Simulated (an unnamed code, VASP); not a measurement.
## One calculation of Al2Ru, two programs

File INCAR:

```
  PREC = Accurate
  ENCUT = 500
  EDIFF = 1E-6
  ISMEAR = 1
  SIGMA = 0.03
  LREAL = F
  LASPH = T
  NELM = 120
  ALGO = Normal
  ISIF = 2
  LWAVE = F
  LCHARG = F
  GGA = CA
  NBANDS = 29
  GGA_COMPAT = F
```

The input KPOINTS:

```
regular mesh
0
Gamma
  10 10 10
```

File POSCAR:

```
Al2Ru
1.0
    0.0000000000      4.0111258791      4.4097332206
    2.2250684664      0.0000000000      4.4097332206
    2.2250684664      4.0111258791      0.0000000000
Al Ru
4 2
Direct
    0.0788992938      0.4211007062      0.0788992938
    0.4211007062      0.0788992938      0.4211007062
    0.1711007062      0.8288992938      0.1711007062
    0.8288992938      0.1711007062      0.8288992938
    0.7500000000      0.7500000000      0.7500000000
    0.5000000000      0.5000000000      0.5000000000
```

Input for the unnamed code:

```yaml
crystal:
  lattice:
    - [0.0, 4.0111258791, 4.4097332206]
    - [2.2250684664, 0.0, 4.4097332206]
    - [2.2250684664, 4.0111258791, 0.0]
  atoms:
    - { symbol: Al, position: [0.0788992938, 0.4211007062, 0.0788992938] }
    - { symbol: Al, position: [0.4211007062, 0.0788992938, 0.4211007062] }
    - { symbol: Al, position: [0.1711007062, 0.8288992938, 0.1711007062] }
    - { symbol: Al, position: [0.8288992938, 0.1711007062, 0.8288992938] }
    - { symbol: Ru, position: [0.75, 0.75, 0.75] }
    - { symbol: Ru, position: [0.5, 0.5, 0.5] }
kpoints:
  mp_grid: { grid: [10, 10, 10] }
hamiltonian:
  xc: lda
  pseudopotentials: { kind: paw, paw: { folder: soft_1 } }
scf:
  occupations: { method: cold, width: 0.15 }
output:
  forces: true
  eigenvalues: true
  stress: true
```

Alike in both runs: task single point; functional LDA; k mesh 10 × 10 × 10; no spin polarisation.

```csv
,VASP,unnamed code
version,VASP 6.6.1,unnamed code
potentials or method,"VASP PAW LDA potentials, release 64 (Al, Ru_pv)","scalar-relativistic, plane waves, PAW"
plane-wave cutoff (eV),500,420
occupations,"methfessel-paxton of order 1, width 0.03 eV","cold, width 0.15 eV"
valence electrons in the cell,40,44
```

```tsv
	VASP	unnamed code	unnamed code less VASP
gap on the k mesh at the Fermi level (eV)	none	none	-
pressure (GPa)	5.4	4.8	-0.54
traceless stress, the component that is largest in VASP (GPa)	12.51	12.47	-0.040
rms of the force components (eV/Å)	0.131	0.130	-0.0017
```

The unnamed code warns that its potentials were made for another functional, while VASP's fit it. LDA's correlation is that of Perdew and Zunger in VASP and of Perdew and Wang (1992) in the unnamed code. Atom by atom the forces differ by 0.002 eV/Å (rms over components). A gap of «none» marks a metal or a gap that the smearing closes. VASP's potentials hold 40 valence electrons a cell and the unnamed code's 44, so a difference there can come from the potentials and not from the codes.

Time and hardware:

|  | unnamed code | VASP |
| --- | --- | --- |
| wall time | 11 s | not given |
| run on | 4 threads | 1 core |
| processor | Arm Neoverse N1 | virtual AMD Turin |
| launch command | `dft run input.yaml --threads 4 --pin off --max-ram 8192MiB --backend cpu --events-out ev --progress --plain --runs-dir out` | `mpirun -np 1 vasp_std > vasp.out` |

Each run was timed once on a host shared with other jobs, which can slow it. A time includes anything else that the run computed. The unnamed code was a development build. These times show the scale of the cost.
